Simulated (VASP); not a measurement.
# GaP (gw): single point with PBEsol

GaP (gw):

```
Ga P
1.0
    -0.02058    2.72606    2.74663
     2.72606   -0.02058    2.74663
     2.70548    2.70548    0.00000
Ga P
1 1
Direct
  0.99899 0.99899 0.00101
  0.25101 0.25101 0.24899
```

```json
{"Program": "VASP 6.6.1", "Task": "single point", "Functional": "PBEsol", "Potentials or basis": "VASP PAW PBE potentials, release 64 (Ga_d, P)", "Cutoff": "500 eV", "k mesh": "4 × 4 × 4", "Occupations": "gaussian, width 0.01 eV", "Spin": "no spin polarisation"}
```

- Pressure: -0.9 GPa
- Largest force: 0.007 eV/Å
- Band gap on the k mesh: 1.39 eV, indirect (least direct gap 1.59 eV)

Forces in eV/Å, atoms in the order of the input:
```
Ga   0.000  0.000  0.007
P    0.000  0.000 -0.007
```

Stress tensor (GPa, compression positive):
```
-0.71  0.99  0.00
 0.99 -0.71  0.00
 0.00  0.00 -1.30
```

Levels at points of the mesh, in eV from the valence-band top:
| k point | band 7 | band 8 | band 9 | band 10 | band 11 | band 12 |
| --- | --- | --- | --- | --- | --- | --- |
| (0.00, 0.00, 0.00) | -0.12 | -0.11 | 0.00 | 1.59 | 3.63 | 3.74 |
| (0.50, 0.00, 0.00) | -6.76 | -1.22 | -1.10 | 1.53 | 4.54 | 4.64 |
| (0.50, 0.50, 0.00) | -6.90 | -2.83 | -2.64 | 1.41 | 1.73 | 10.36 |
| (0.00, 0.00, 0.50) | -6.73 | -1.24 | -1.23 | 1.39 | 4.51 | 4.51 |
| (0.50, 0.00, 0.50) | -6.85 | -2.79 | -2.79 | 1.41 | 1.60 | 10.35 |

Wall time 8.1 s on 1 thread of AMD EPYC 7R13 Processor (Zen 3) (shared host), peak memory 0.12 GiB.

Caveat: the k points lie up to 0.50 Å⁻¹ apart; the PAW data sets were made with another functional, which shifts forces and pressure a little. A k mesh can miss the band edges.
